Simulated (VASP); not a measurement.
Set up this calculation in VASP 6.6.1, as the native input.

* Task: single point
* Functional: r2SCAN
* Potentials or basis: VASP PAW PBE potentials, release 64 (Lu, P)
* Cutoff: 660 eV
* k mesh: 6 × 6 × 6
* Occupations: fermi-dirac, width 0.02 eV
* Spin: no spin polarisation
* Dipole correction: no
* Further INCAR settings: ALGO = Normal; EDIFF = 1e-06; NBANDS = 22

LuP:

```
Lu P
1.0
     3.39280    0.00000    0.00000
     0.00000    3.39280    0.00000
     0.00000    0.00000    3.39280
Lu P
1 1
Direct
  0.00000 0.00000 0.00000
  0.50000 0.50000 0.50000
```

The input as run:

POSCAR

```
LuP
1.0
    3.3927954296      0.0000000000      0.0000000000
    0.0000000000      3.3927954296      0.0000000000
    0.0000000000      0.0000000000      3.3927954296
Lu P
1 1
Direct
    0.0000000000      0.0000000000      0.0000000000
    0.5000000000      0.5000000000      0.5000000000
```

INCAR.step1

```
SYSTEM = LuP
ALGO = Normal
EDIFF = 1E-5
ENCUT = 660
GGA = PE
GGA_COMPAT = .False.
ISMEAR = -1
LASPH = .True.
LCHARG = .False.
LREAL = .False.
LWAVE = .True.
NBANDS = 22
NELM = 120
PREC = Accurate
SIGMA = 0.02
```

INCAR.step2

```
SYSTEM = LuP
ALGO = Normal
EDIFF = 1E-6
ENCUT = 660
GGA_COMPAT = .False.
ISIF = 2
ISMEAR = -1
ISTART = 1
LASPH = .True.
LCHARG = .True.
LELF = .True.
LMIXTAU = .True.
LREAL = .False.
LVHAR = .True.
LWAVE = .False.
METAGGA = R2SCAN
NBANDS = 22
NELM = 120
PREC = Accurate
SIGMA = 0.02
```

KPOINTS

```
k-points
0
Gamma
  6 6 6
  0 0 0
```

Potentials or basis: VASP PAW PBE potentials, release 64 (Lu, P).

Run with:

```bash
$ cat potpaw_PBE.64/Lu/POTCAR potpaw_PBE.64/P/POTCAR > POTCAR
$ cp INCAR.step1 INCAR
$ mpirun -np 1 vasp_std > vasp.out
$ cp INCAR.step2 INCAR
$ mpirun -np 1 vasp_std > vasp.out
```

Results of the run:

| Item | Value |
| --- | --- |
| Pressure | 0.5 GPa |
| Band gap on the k mesh | zero (bands 15 and 16 overlap by 0.34 eV) |

Caveat: the structure was generated, so it needn't be the stable form of LuP; semilocal functionals underestimate gaps, and a narrow one can read as zero; the PAW data sets were made with another functional, which shifts forces and pressure a little; spin-orbit coupling is left out, which moves the levels of the heavy elements.

It took 88 s on 1 thread of Intel(R) Xeon(R) Processor (Emerald Rapids), with other jobs on the host, peak memory 0.19 GiB.
